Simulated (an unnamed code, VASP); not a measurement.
Two plane-wave programs on C

File INCAR:

```
SYSTEM = C
  ALGO = Normal
  EDIFF = 1E-6
  ENCUT = 520
  GGA = PS
  ISIF = 2
  ISMEAR = 0
  IVDW = 12
  LASPH = .TRUE.
  LCHARG = .FALSE.
  LREAL = .FALSE.
  LWAVE = .FALSE.
  NBANDS = 11
  NELM = 60
  PREC = Accurate
  SIGMA = 0.05
```

The input KPOINTS:

```
k-points
0
G
  15 15 15
  0 0 0
```

File POSCAR:

```
C
1.0
    1.2290461105      0.7095901028      3.2829684898
   -1.2290461105      0.7095901028      3.2829684898
    0.0000000000     -1.4191802055      3.2829684898
C
2
Direct
    0.1742491491      0.1742491491      0.1319712201
    0.8257508509      0.8257508509      0.8680287799
```

Input for the unnamed code:

```yaml
crystal:
  lattice:
    - [1.2290461105, 0.7095901028, 3.2829684898]
    - [-1.2290461105, 0.7095901028, 3.2829684898]
    - [0.0, -1.4191802055, 3.2829684898]
  atoms:
    - { symbol: C, position: [0.1742491491, 0.1742491491, 0.1319712201] }
    - { symbol: C, position: [0.8257508509, 0.8257508509, 0.8680287799] }
basis:
  ecutwfc: 520.0
kpoints:
  mp_grid: { grid: [15, 15, 15] }
hamiltonian:
  xc: pbesol
  pseudopotentials: { kind: paw, paw: { folder: soft_1 } }
  dispersion: d3bj
scf:
  occupations: { method: gaussian, width: 0.05 }
output:
  forces: true
  stress: true
  eigenvalues: true
```

Change from the starting cell: mode 4 frozen in at -0.063 Å and mode 6 at +0.060 Å (largest displacements).

Alike in both runs: task single point; functional PBEsol; dispersion D3(BJ); k mesh 15 × 15 × 15; occupations gaussian, width 0.05 eV; no spin polarisation.

```csv
,VASP,unnamed code
version,VASP 6.6.1,unnamed code
potentials or method,"VASP PAW PBE potentials, release 64 (C)","scalar-relativistic, plane waves, PAW"
plane-wave cutoff (eV),520,520
valence electrons in the cell,8,8
```

VASP gave:

```
gap on the k mesh at the Fermi level (eV)                     : 0.16
least direct gap on the mesh (eV)                             : 0.16
pressure (GPa)                                                : 5.3
traceless stress, the component that is largest in VASP (GPa) : 16.20
rms of the force components (eV/Å)                            : 3.324
```

Problem. Estimate the unnamed code's values.

Solution. gap on the k mesh at the Fermi level (eV): 0.16; least direct gap on the mesh (eV): 0.16; pressure (GPa): 4.6; traceless stress, the component that is largest in VASP (GPa): 15.52; rms of the force components (eV/Å): 3.317.

VASP's potentials were made for PBE, not for PBEsol, and the unnamed code warns of the same on its side. Atom by atom the forces differ by 0.011 eV/Å (rms over components).

Time and hardware:

- unnamed code: 9.5 s of wall time on 1 thread of an AMD EPYC 7R43 (Zen 3), started by `dft run input.yaml --threads 1 --pin off --max-ram 2048MiB --backend cpu --events-out ev --progress --plain --runs-dir out`.

Each run was timed once on a host shared with other jobs, which can slow it. A run may also have computed things that aren't shown. The unnamed code was a development build. These times show the scale of the cost.
